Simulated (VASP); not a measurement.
A run of VASP 6.6.1 is set up as follows.

INCAR

```
PREC = Accurate ; ENCUT = 600
EDIFF = 1E-6 ; ISMEAR = -1
SIGMA = 0.05 ; LREAL = False
LASPH = True ; NELM = 120
ALGO = Normal ; ISIF = 2
LWAVE = False ; LCHARG = False
NBANDS = 28 ; GGA_COMPAT = False
```

KPOINTS

```
Automatic mesh
0
Gamma
  6 6 6
```

The input POSCAR:

```
BaZrO3
1.0
    4.1809800000      0.0000000000      0.0000000000
    0.0000000000      4.1809800000      0.0000000000
    0.0000000000      0.0000000000      4.1809800000
Ba Zr O
1 1 3
Direct
    0.0000000000      0.0000000000      0.0000000000
    0.5000000000      0.5000000000      0.5000000000
    0.5000000000      0.5000000000      0.0000000000
    0.0000000000      0.5000000000      0.5000000000
    0.5000000000      0.0000000000      0.5000000000
```

Potentials or basis: VASP PAW LDA potentials, release 64 (Ba_sv, Zr_sv, O).

Command:

```console
$ cat potpaw_LDA.64/Ba_sv/POTCAR potpaw_LDA.64/Zr_sv/POTCAR potpaw_LDA.64/O/POTCAR > POTCAR
$ mpirun -np 1 vasp_std > vasp.out
```

**Question.** Predict the band gap on the k mesh.

**Answer.** 3.09 eV (least direct gap 3.30 eV).

**Question.** Estimate the pressure.

**Answer.** -2.8 GPa.

Caveat: spin-orbit coupling is left out, which moves the levels of the heavy elements. A k mesh can miss the band edges.

Run time: the LDA single point behind this (5 atoms in its input) took 44 s (wall time) on one MPI rank of Intel Xeon 8481C. The host was shared with other jobs, which can slow a run.
